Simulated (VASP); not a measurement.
Set up this calculation in VASP 6.6.1, as the native input.

| Quantity | Value |
| --- | --- |
| Task | single point |
| Functional | r2SCAN |
| Potentials or basis | VASP PAW PBE potentials, release 64 (Si, C) |
| Cutoff | 520 eV |
| k mesh | 6 × 6 × 6 |
| Occupations | gaussian, width 0.05 eV |
| Spin | no spin polarisation |
| Dipole correction | no |
| Further INCAR settings | ALGO = Normal; EDIFF = 1e-06; NBANDS = 26 |

Crystal: SiC.

```
Si C
1.0
     4.35629    0.00000    0.00000
     0.00000   -4.35629    0.00000
     0.00000    0.00000   -4.35629
Si C
4 4
Cartesian
  0.1155 -0.1155 -0.1155
  2.1781 -2.1781 0.0000
  2.1781 0.0000 -2.1781
  0.0000 -2.1781 -2.1781
  3.2672 -3.2672 -3.2672
  1.0891 -1.0891 -3.2672
  1.0891 -3.2672 -1.0891
  3.2672 -1.0891 -1.0891
```

This cell differs from its parent crystal: atom 1 (Si) moved -0.200 Å towards its neighbour atom 5 (C) at 1.886 Å.

The input as run:

POSCAR

```
SiC
1.0
    4.3562899640      0.0000000000      0.0000000000
    0.0000000000     -4.3562899640      0.0000000000
    0.0000000000      0.0000000000     -4.3562899640
Si C
4 4
Direct
    0.0265065124      0.0265065124      0.0265065124
    0.5000000000      0.5000000000      0.0000000000
    0.5000000000      0.0000000000      0.5000000000
    0.0000000000      0.5000000000      0.5000000000
    0.7500000000      0.7500000000      0.7500000000
    0.2500000000      0.2500000000      0.7500000000
    0.2500000000      0.7500000000      0.2500000000
    0.7500000000      0.2500000000      0.2500000000
```

INCAR.step1

```
PREC = Accurate
ENCUT = 520
ISMEAR = 0
SIGMA = 0.05
LREAL = F
LASPH = T
NELM = 100
NBANDS = 26
GGA = PE
ALGO = Normal
EDIFF = 1E-4
LWAVE = T
LCHARG = F
```

INCAR.step2

```
PREC = Accurate
ENCUT = 520
EDIFF = 1E-6
ISMEAR = 0
SIGMA = 0.05
LREAL = F
LASPH = T
NELM = 100
ALGO = Normal
ISIF = 2
LWAVE = F
LCHARG = F
METAGGA = R2SCAN
LMIXTAU = T
NBANDS = 26
ISTART = 1
```

KPOINTS

```
regular mesh
0
Gamma
  6 6 6
```

Potentials or basis: VASP PAW PBE potentials, release 64 (Si, C).

The run is started by

```sh
$ cat potpaw_PBE.64/Si/POTCAR potpaw_PBE.64/C/POTCAR > POTCAR
$ cp INCAR.step1 INCAR
$ mpirun -np 1 vasp_std > vasp.out
$ cp INCAR.step2 INCAR
$ mpirun -np 1 vasp_std > vasp.out
```

Results of the run:

| Property | Result |
| --- | --- |
| Pressure | 0.9 GPa |
| Largest force | 4.141 eV/Å |
| Band gap on the k mesh | 0.61 eV |

Caveat: the cell differs from its parent crystal (atom 1 (Si) moved -0.200 Å towards its neighbour atom 5 (C) at 1.886 Å); semilocal functionals underestimate gaps, and a narrow one can read as zero; the PAW data sets were made with another functional, which shifts forces and pressure a little.

Run time: 68 s on 1 thread of Intel(R) Xeon(R) 6975P-C (Granite Rapids), on a shared host, peak memory 0.21 GiB.
